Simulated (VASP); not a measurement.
# ScCd (Pm-3m) in VASP: a series of runs

The runs below take ScCd through single point, with LDA.

Everything below comes from runs of VASP 6.6.1. Logs are shortened: lines on timing, memory, paths and dates and some standing lists are left out, and cuts for length are marked.

## Step 1: The cell of the first run

Symmetry: Pm-3m, No. 221, cubic system. The conventional cell has a = 3.526 Å, b = 3.526 Å, c = 3.526 Å, α = 90.00°, β = 90.00°, γ = 90.00°. Within 4.0 Å of Sc (site symmetry m-3m) lie 8 Cd at 3.05 Å and 6 Sc at 3.53 Å. Cd (site symmetry m-3m) has 8 Sc at 3.05 Å and 6 Cd at 3.53 Å within 4.0 Å.

## Step 2: Single point, LDA

INCAR

```
SYSTEM = ScCd
PREC     = Accurate       ! precision mode
ENCUT    = 500            ! plane-wave cutoff, eV
EDIFF    = 1E-6           ! SCF threshold, eV
ISMEAR   = -1             ! smearing method
SIGMA    = 0.1            ! smearing width, eV
LREAL    = .FALSE.        ! projectors in reciprocal space
LASPH    = .TRUE.         ! aspherical terms in the spheres
NELM     = 120            ! most SCF steps
ALGO     = Normal         ! electronic algorithm
ISIF     = 2              ! what is computed and relaxed
LWAVE    = .FALSE.        ! write WAVECAR
LCHARG   = .TRUE.         ! write CHGCAR
GGA      = CA             ! functional
LELF     = .TRUE.         ! ELF
LVHAR    = .TRUE.       
NBANDS   = 18             ! bands
GGA_COMPAT= .FALSE.
```

KPOINTS

```
Automatic mesh
0
G
  5 5 5
  0 0 0
```

POSCAR

```
ScCd
1.0
    3.5262555900      0.0000000000      0.0000000000
    0.0000000000      3.5262555900      0.0000000000
    0.0000000000      0.0000000000      3.5262555900
Sc Cd
1 1
Direct
    0.5000000000      0.5000000000      0.5000000000
    0.0000000000      0.0000000000      0.0000000000
```

Potentials or basis: VASP PAW LDA potentials, release 64 (Sc_sv, Cd).

Command:

```sh
cat potpaw_LDA.64/Sc_sv/POTCAR potpaw_LDA.64/Cd/POTCAR > POTCAR
mpirun -np 1 vasp_std > vasp.out
```

OUTCAR:

```text
SYSTEM = ScCd
   PREC = Accurate
   ENCUT = 500
   EDIFF = 1E-6
   ISMEAR = -1
   LREAL = .FALSE.
   LASPH = .TRUE.
   NELM = 120
   ISIF = 2
   GGA = CA

 ion  position               nearest neighbor table
   1  0.500  0.500  0.500-   2 3.05   2 3.05   2 3.05   2 3.05   2 3.05   2 3.05   2 3.05   2 3.05

   2  0.000  0.000  0.000-   1 3.05   1 3.05   1 3.05   1 3.05   1 3.05   1 3.05   1 3.05   1 3.05

  LATTYP: Found a simple cubic cell.
 ALAT       =     3.5262555900

  Lattice vectors:

 A1 = (   3.5262555900,   0.0000000000,   0.0000000000)
 A2 = (   0.0000000000,   3.5262555900,   0.0000000000)
 A3 = (   0.0000000000,   0.0000000000,   3.5262555900)

Analysis of symmetry for initial positions (statically):
=====================================================================
 Subroutine PRICEL returns:
 Original cell was already a primitive cell.

 Routine SETGRP: Setting up the symmetry group for a
 simple cubic supercell.

 Subroutine GETGRP returns: Found 48 space group operations
 (whereof 48 operations were pure point group operations)
 out of a pool of 48 trial point group operations.

The static configuration has the point symmetry O_h .

Analysis of symmetry for dynamics (positions and initial velocities):
=====================================================================
 Subroutine PRICEL returns:
 Original cell was already a primitive cell.

 Routine SETGRP: Setting up the symmetry group for a
 simple cubic supercell.

 Subroutine GETGRP returns: Found 48 space group operations
 (whereof 48 operations were pure point group operations)
 out of a pool of 48 trial point group operations.

The dynamic configuration has the point symmetry O_h .

 Subroutine INISYM returns: Found 48 space group operations
 (whereof 48 operations are pure point group operations),
 and found     1 'primitive' translations

----------------------------------------------------------------------------------------

                                     Primitive cell

  volume of cell :      43.8471

  direct lattice vectors                    reciprocal lattice vectors
     3.526255590  0.000000000  0.000000000     0.283586931  0.000000000  0.000000000
     0.000000000  3.526255590  0.000000000     0.000000000  0.283586931  0.000000000
     0.000000000  0.000000000  3.526255590     0.000000000  0.000000000  0.283586931

  length of vectors
     3.526255590  3.526255590  3.526255590     0.283586931  0.283586931  0.283586931

  position of ions in fractional coordinates (direct lattice)
     0.500000000  0.500000000  0.500000000
     0.000000000  0.000000000  0.000000000

  ion indices of the primitive-cell ions
   primitive index   ion index
                 1           1
                 2           2

----------------------------------------------------------------------------------------

 KPOINTS: Automatic mesh

Automatic generation of k-mesh.
 Grid dimensions read from file:
 generate k-points for:    5    5    5

 Generating k-lattice:

  Cartesian coordinates                     Fractional coordinates (reciprocal lattice)
     0.056717386  0.000000000  0.000000000     0.200000000  0.000000000  0.000000000
     0.000000000  0.056717386  0.000000000     0.000000000  0.200000000  0.000000000
     0.000000000  0.000000000  0.056717386     0.000000000  0.000000000  0.200000000

  Length of vectors
     0.056717386  0.056717386  0.056717386

  Shift w.r.t. Gamma in fractional coordinates (k-lattice)
     0.000000000  0.000000000  0.000000000

 Subroutine IBZKPT returns following result:
 ===========================================

 Found     10 irreducible k-points:

 Following reciprocal coordinates:
            Coordinates               Weight
  0.000000  0.000000  0.000000      1.000000
  0.200000  0.000000  0.000000      6.000000
  0.400000  0.000000  0.000000      6.000000
  0.200000  0.200000  0.000000     12.000000
  0.400000  0.200000  0.000000     24.000000
  0.400000  0.400000  0.000000     12.000000
  0.200000  0.200000  0.200000      8.000000
  0.400000  0.200000  0.200000     24.000000
  0.400000  0.400000  0.200000     24.000000
  0.400000  0.400000  0.400000      8.000000
   k-points           NKPTS =     10   k-points in BZ     NKDIM =     10   number of bands    NBANDS=     18
   number of dos      NEDOS =    301   number of ions     NIONS =      2
   total plane-waves  NPLWV =  21952
   dimension x,y,z NGX =    28 NGY =   28 NGZ =   28
   dimension x,y,z NGXF=    56 NGYF=   56 NGZF=   56
   ions per type =               1   1
   NGX,Y,Z   is equivalent  to a cutoff of  13.20, 13.20, 13.20 a.u.
   NGXF,Y,Z  is equivalent  to a cutoff of  26.40, 26.40, 26.40 a.u.
 SYSTEM =  ScCd
   PREC   = accura    normal or accurate (medium, high low for compatibility)
   ISTART =      0    job   : 0-new  1-cont  2-samecut
   ICHARG =      2    charge: 1-file 2-atom 10-const
   ISPIN  =      1    spin polarized calculation?
   LNONCOLLINEAR =      F non collinear calculations
   LSORBIT =      F    spin-orbit coupling
   LASPH  =      T    aspherical Exc in radial PAW
   ENCUT  =  500.0 eV  36.75 Ry    6.06 a.u.   6.43  6.43  6.43*2*pi/ulx,y,z
   NELM   =    120;   NELMIN=  2; NELMDL= -5     # of ELM steps
   EDIFF  = 0.1E-05   stopping-criterion for ELM
   LREAL  =      F    real-space projection
   EDIFFG = 0.1E-04   stopping-criterion for IOM
   NSW    =      0    number of steps for IOM
   IBRION =     -1    ionic relax: 0-MD 1-quasi-New 2-CG
   NFREE  =      0    steps in history (QN), initial steepest desc. (CG)
   ISIF   =      2    stress and relaxation
   ISYM   =      2    0-nonsym 1-usesym 2-fastsym
   POTIM  = 0.5000    time-step for ionic-motion
   TEBEG  =    0.0;   TEEND  =   0.0 temperature during run
   PSTRESS=    0.0 pullay stress
   NELECT =      23.0000    total number of electrons
   NUPDOWN=      -1.0000    fix difference up-down
   EMIN   =  10.00;   EMAX   =-10.00  energy-range for DOS
   EFERMI =   0.00;   METHOD = LEGACY
   ISMEAR =    -1;   SIGMA  =   0.10  broadening in eV -4-tet -1-fermi 0-gaus
   EFERMI_NEDOS =   21; number of points for ismear=-14 and -15
   IALGO  =     38    algorithm
   IMIX   =      4    mixing-type and parameters
     AMIX     =   0.40;   BMIX     =  1.00
     AMIX_MAG =   1.60;   BMIX_MAG =  1.00
  volume/ion in A,a.u.               =      21.92       147.95
  Fermi-wavevector in a.u.,A,eV,Ry     =   1.320293  2.494992 23.717317  1.743174
  Thomas-Fermi vector in A             =   2.450130
   LORBIT       =      0    0 simple, 1 ext, 2 COOP (PROOUT), +10 PAW based schemes
   GGA     = CA    functional components
   LHFCALC =     F    Hartree Fock is set to
   AEXX    =    0.0000 exact exchange contribution
   IVDW    =     0    specifies the selected vdW correction
   LEPSILON=     F    determine dielectric tensor
   LRPA    =     F    only Hartree local field effects (RPA)
 non-spin polarized calculation
  energy-cutoff  :      500.00
  volume of cell :       43.85
 maximum number of plane-waves:      1141
 NGX is ok and might be reduce to    28

 number of electron      23.0000006 magnetization

 Free energy of the ion-electron system (eV)
  ---------------------------------------------------
  ext. energy  EPLUGINS =         0.00000000
  ---------------------------------------------------
  free energy    TOTEN  =        -8.93665643 eV

  energy without entropy =       -8.85140214  energy(sigma->0) =       -8.89402929

 E-fermi :   3.4688     XC(G=0): -10.9719

 val. band max:        3.4360068792   @ k =   0.2000   0.2000   0.2000
 cond. band min:       3.5456546973   @ k =   0.4000   0.2000   0.2000
 fundamental gap:      0.1096478180
 Fermi energy:         3.4688135835

 k-point     1 :       0.0000    0.0000    0.0000
  band No.  band energies     occupation
      1     -45.8962      2.00000
      2     -24.8139      2.00000
      3     -24.8139      2.00000
      4     -24.8139      2.00000
      5      -5.4333      2.00000
      6      -5.4333      2.00000
[... 10 lines left out ...]
     17       8.3578      0.00000
     18       8.3578      0.00000

 k-point     2 :       0.2000    0.0000    0.0000
  band No.  band energies     occupation
      1     -45.8934      2.00000
      2     -24.8521      2.00000
      3     -24.8112      2.00000
      4     -24.8112      2.00000
      5      -5.4025      2.00000
      6      -5.3073      2.00000
[... 10 lines left out ...]
     17       9.6639      0.00000
     18       9.6639      0.00000

 k-point     3 :       0.4000    0.0000    0.0000
  band No.  band energies     occupation
      1     -45.8887      2.00000
      2     -24.9133      2.00000
      3     -24.8067      2.00000
      4     -24.8067      2.00000
      5      -5.3520      2.00000
      6      -5.1189      2.00000
[... 10 lines left out ...]
     17      12.1939      0.00000
     18      12.1939      0.00000

 k-point     4 :       0.2000    0.2000    0.0000
  band No.  band energies     occupation
      1     -45.8906      2.00000
      2     -24.8503      2.00000
      3     -24.8465      2.00000
      4     -24.8081      2.00000
      5      -5.3389      2.00000
      6      -5.2121      2.00000
[... 10 lines left out ...]
     17       8.0252      0.00000
     18      10.5274      0.00000

 k-point     5 :       0.4000    0.2000    0.0000
  band No.  band energies     occupation
      1     -45.8860      2.00000
      2     -24.9080      2.00000
      3     -24.8423      2.00000
      4     -24.8032      2.00000
      5      -5.2911      2.00000
      6      -5.2364      2.00000
[... 10 lines left out ...]
     17       9.4092      0.00000
     18      11.8675      0.00000

 k-point     6 :       0.4000    0.4000    0.0000
  band No.  band energies     occupation
      1     -45.8816      2.00000
      2     -24.9002      2.00000
      3     -24.8987      2.00000
      4     -24.7974      2.00000
      5      -5.4099      2.00000
      6      -5.2533      2.00000
[... 10 lines left out ...]
     17       8.2110      0.00000
     18       9.3273      0.00000

 k-point     7 :       0.2000    0.2000    0.2000
  band No.  band energies     occupation
      1     -45.8878      2.00000
      2     -24.8472      2.00000
      3     -24.8435      2.00000
      4     -24.8435      2.00000
      5      -5.1969      2.00000
      6      -5.1969      2.00000
[... 10 lines left out ...]
     17       8.4147      0.00000
     18       8.4147      0.00000

 k-point     8 :       0.4000    0.2000    0.2000
  band No.  band energies     occupation
      1     -45.8833      2.00000
      2     -24.9034      2.00000
      3     -24.8389      2.00000
      4     -24.8386      2.00000
      5      -5.2613      2.00000
      6      -5.1937      2.00000
[... 10 lines left out ...]
     17       9.0457      0.00000
     18      10.1759      0.00000

 k-point     9 :       0.4000    0.4000    0.2000
  band No.  band energies     occupation
      1     -45.8789      2.00000
      2     -24.8963      2.00000
      3     -24.8954      2.00000
      4     -24.8330      2.00000
      5      -5.3745      2.00000
      6      -5.2141      2.00000
[... 10 lines left out ...]
     17       7.6004      0.00000
     18       9.3057      0.00000

 k-point    10 :       0.4000    0.4000    0.4000
  band No.  band energies     occupation
      1     -45.8745      2.00000
      2     -24.8903      2.00000
      3     -24.8900      2.00000
      4     -24.8900      2.00000
      5      -5.3324      2.00000
      6      -5.2976      2.00000
[... 10 lines left out ...]
     17       8.2870      0.00000
     18       8.2870      0.00000

------------------------ aborting loop because EDIFF is reached ----------------------------------------

  FORCE on cell =-STRESS in cart. coord.  units (eV):
  Direction    XX          YY          ZZ          XY          YZ          ZX
  --------------------------------------------------------------------------------------
  -------------------------------------------------------------------------------------
  Total       -1.3909495     -1.3909495     -1.3909495     -0.0000000      0.0000000     -0.0000000
  in kB      -50.8253755    -50.8253755    -50.8253755     -0.0000000      0.0000000     -0.0000000
  external PRESSURE =     -50.8253755 kB  Pullay stress =       0.0000000 kB

 VOLUME and BASIS-vectors are now :
 -----------------------------------------------------------------------------
  energy-cutoff  :      500.00
  volume of cell :       43.85
      direct lattice vectors                 reciprocal lattice vectors
     3.526255590  0.000000000  0.000000000     0.283586931  0.000000000  0.000000000
     0.000000000  3.526255590  0.000000000     0.000000000  0.283586931  0.000000000
     0.000000000  0.000000000  3.526255590     0.000000000  0.000000000  0.283586931

 POSITION                                       TOTAL-FORCE (eV/Angst)
 -----------------------------------------------------------------------------------
      1.76313      1.76313      1.76313         0.000000      0.000000      0.000000
      0.00000      0.00000      0.00000         0.000000      0.000000      0.000000
 -----------------------------------------------------------------------------------
    total drift:                                0.000000      0.000000      0.000000

  FREE ENERGIE OF THE ION-ELECTRON SYSTEM (eV)
  ---------------------------------------------------
  free  energy   TOTEN  =        -8.9366564343 eV

  energy  without entropy=       -8.8514021381  energy(sigma->0) =       -8.89402929
```

Run time: 10 s. Hardware: 1 thread of Intel Xeon (Emerald Rapids), shared host; peak memory 0.14 GiB.

What came out:

```yaml
Free_energy: -8.9367 eV
Pressure: -5.1 GPa
Band_gap_on_the_k_mesh: zero (an odd number of electrons rules out a gap without spin polarisation)
```

Levels at points of the mesh, in eV from the Fermi level:
| k point | band 7 | band 8 | band 9 | band 10 | band 11 | band 12 | band 13 | band 14 | band 15 | band 16 |
| --- | --- | --- | --- | --- | --- | --- | --- | --- | --- | --- |
| (0.00, 0.00, 0.00) | -8.48 | -8.48 | -8.48 | -7.38 | 0.14 | 0.14 | 2.38 | 2.38 | 2.38 | 4.89 |

Caveat: the cell stands under tension.

## Step 3: Single point, LDA

INCAR

```
PREC     = Accurate       # precision mode
ENCUT    = 500            # plane-wave cutoff, eV
EDIFF    = 1E-6           # SCF threshold, eV
ISMEAR   = -1             # smearing method
SIGMA    = 0.1            # smearing width, eV
LREAL    = False          # projectors in reciprocal space
LASPH    = True           # aspherical terms in the spheres
NELM     = 120            # most SCF steps
ALGO     = Normal         # electronic algorithm
ISIF     = 2              # what is computed and relaxed
LWAVE    = False          # write WAVECAR
LCHARG   = False          # write CHGCAR
NBANDS   = 18             # bands
GGA_COMPAT= False
```

KPOINTS

```
regular mesh
0
Gamma
  3 3 3
```

POSCAR is that of step 2.

Potentials or basis: VASP PAW LDA potentials, release 64 (Sc_sv, Cd).

Command:

```sh
cat potpaw_LDA.64/Sc_sv/POTCAR potpaw_LDA.64/Cd/POTCAR > POTCAR
mpirun -np 1 vasp_std > vasp.out
```

Run time: 5 s. Hardware: 1 thread of Intel Xeon (Emerald Rapids), shared host; peak memory 0.14 GiB.

The run converged. Its results:

```yaml
Free_energy: -8.8186 eV
Pressure: -5.0 GPa
Band_gap_on_the_k_mesh: zero (an odd number of electrons rules out a gap without spin polarisation)
```

Levels at points of the mesh, in eV from the Fermi level:
```
           k point  band 8  band 9  band 10  band 11  band 12  band 13  band 14  band 15
(0.00, 0.00, 0.00)   -7.98   -7.98    -6.92     0.60     0.60     2.84     2.84     2.84
```

Caveat: the k points lie up to 0.59 Å⁻¹ apart, too coarse for converged energies and pressures of a metal.

## Step 4: Single point, LDA

INCAR

```
SYSTEM = ScCd
PREC     = Accurate       ! precision mode
ENCUT    = 500            ! plane-wave cutoff, eV
EDIFF    = 1E-6           ! SCF threshold, eV
ISMEAR   = -1             ! smearing method
SIGMA    = 0.1            ! smearing width, eV
LREAL    = .FALSE.        ! projectors in reciprocal space
LASPH    = .TRUE.         ! aspherical terms in the spheres
NELM     = 120            ! most SCF steps
ALGO     = Normal         ! electronic algorithm
ISIF     = 2              ! what is computed and relaxed
LWAVE    = .FALSE.        ! write WAVECAR
LCHARG   = .FALSE.        ! write CHGCAR
NBANDS   = 18             ! bands
GGA_COMPAT= .FALSE.
```

KPOINTS

```
regular mesh
0
G
  3 3 3
  0 0 0
```

POSCAR is that of step 3.

Command:

```sh
cat potpaw_LDA.64/Sc_sv/POTCAR potpaw_LDA.64/Cd/POTCAR > POTCAR
mpirun -np 1 vasp_std > vasp.out
```

Wall time 4.4 s (1 thread of Intel Xeon 8481C, shared host); peak memory 0.14 GiB.

It converged, with:

```
Free energy            : -8.8186 eV
Pressure               : -5.0 GPa
Band gap on the k mesh : zero (an odd number of electrons rules out a gap without spin polarisation)
```

Levels at points of the mesh, in eV from the Fermi level:
```tsv
k point	band 7	band 8	band 9	band 10	band 11	band 12	band 13	band 14	band 15	band 16
(0.00, 0.00, 0.00)	-7.98	-7.98	-7.98	-6.92	0.60	0.60	2.84	2.84	2.84	5.35
```

Caveat: the k points lie up to 0.59 Å⁻¹ apart, too coarse for converged energies and pressures of a metal.

The gap in the log of VASP goes by the Fermi energy; the results here count the filled bands.